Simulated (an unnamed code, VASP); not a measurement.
**BeCd2Te3: VASP beside the unnamed code**

```
CELL_PARAMETERS angstrom
10.38755 0.00000 0.00000
-5.19378 8.99588 0.00000
0.00000 0.00000 2.89000
ATOMIC_POSITIONS crystal
Be 0.00000 0.00000 0.00000
Cd 0.33333 0.66667 0.50000
Cd 0.66667 0.33333 0.50000
Te 0.50000 0.00000 0.50000
Te 0.00000 0.50000 0.50000
Te 0.50000 0.50000 0.50000
```

Alike in both runs: functional PBE; k mesh 3 × 3 × 6; occupations gaussian, width 0.1 eV; no spin polarisation.

The unnamed code relaxed the structure, and its values are those at the end. VASP's run is a single point on that final structure, the one shown.

```csv
,VASP,unnamed code
version,VASP 6.6.1,unnamed code
potentials or method,"VASP PAW PBE potentials, release 64 (Be, Cd, Te)","scalar-relativistic, plane waves, PAW"
plane-wave cutoff (eV),600,420
valence electrons in the cell,44,90
```

```tsv
	VASP	unnamed code	unnamed code less VASP
gap on the k mesh at the Fermi level (eV)	none	none	-
pressure (GPa)	0.0	0.0	-0.03
```

A gap of «none» marks a metal or a gap that the smearing closes. The functional is the same, so the differences come from potentials, cutoffs and numerics. VASP's potentials hold 44 valence electrons a cell and the unnamed code's 90, so a difference there can come from the potentials and not from the codes.

The k mesh is coarse, so the values compare programs but aren't converged. Spin-orbit coupling is off throughout.

How long it took:

|  | VASP | unnamed code |
| --- | --- | --- |
| wall time | not given | 165 s |
| run on | 1 core | 1 thread |
| processor | Intel Xeon 6975P-C (Granite Rapids) | Intel Xeon at 2.5 GHz (Skylake/Cascade Lake) |
| launch command | `mpirun -np 1 vasp_std > vasp.out` | `dft run input.yaml --threads 1 --pin off --max-ram 2560MiB --backend cpu --events-out ev --progress --plain --runs-dir out` |

Each time is that of a single run on a shared host, so it is rough. The unnamed code's time covers its whole relaxation, of 7 steps. The unnamed code was a development build. These times show the scale of the cost.
